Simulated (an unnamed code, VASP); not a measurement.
**One calculation of Li6ZrN, two programs**

```
Li Zr N
1.0
     3.21683    0.00000    0.00000
     0.00000    3.21683    0.00000
     0.00000    0.00000   27.75530
Li Zr N
12 2 2
Cartesian
  0.0000 1.6084 22.7679
  0.0000 1.6084 18.7998
  1.6084 0.0000 4.9874
  1.6084 0.0000 8.9555
  1.6084 0.0000 24.6161
  0.0000 1.6084 3.1392
  1.6084 0.0000 20.7438
  1.6084 0.0000 16.8290
  1.6084 0.0000 12.9028
  0.0000 1.6084 10.9263
  0.0000 1.6084 7.0115
  0.0000 1.6084 14.8525
  1.6084 0.0000 1.1102
  0.0000 1.6084 26.6451
  1.6084 0.0000 26.6433
  0.0000 1.6084 1.1120
```

Alike in both runs: functional PBE; k mesh 10 × 10 × 2; occupations gaussian, width 0.1 eV; no spin polarisation.

The unnamed code relaxed the structure, and its values are those at the end. VASP's run is a single point on that final structure, the one shown.

|  | VASP | unnamed code |
| --- | --- | --- |
| version | VASP 6.6.1 | unnamed code |
| potentials or method | VASP PAW PBE potentials, release 64 (Li_sv, Zr_sv, N) | scalar-relativistic, plane waves, PAW |
| plane-wave cutoff (eV) | 520 | 420 |
| valence electrons in the cell | 70 | 70 |

The unnamed code gave:

```
gap on the k mesh at the Fermi level (eV) : none
rms of the force components (eV/Å)        : 0.001
```

Task: Which values does VASP return?

Result: gap on the k mesh at the Fermi level (eV): none; rms of the force components (eV/Å): 0.004.

A gap of «none» marks a metal or a gap that the smearing closes.

Noted on VASP's run: the cutoff is under 1.25 times that of the potentials, so the pressure is a little rough.

Time and hardware:

|  | unnamed code | VASP |
| --- | --- | --- |
| wall time | 6.3 min | not given |
| run on | 1 thread | 1 core |
| processor | Intel Xeon Platinum 8259CL (Skylake/Cascade Lake) | Intel Xeon 6975P-C (Granite Rapids) |
| launch command | `dft run input.yaml --threads 1 --pin off --max-ram 2560MiB --backend cpu --events-out ev --progress --plain --runs-dir out` | `mpirun -np 1 vasp_std > vasp.out` |

Each time is that of a single run on a host shared with other jobs, which can slow it. The unnamed code's time covers its whole relaxation, of 7 steps. The unnamed code was a development build. These times show the scale of the cost.
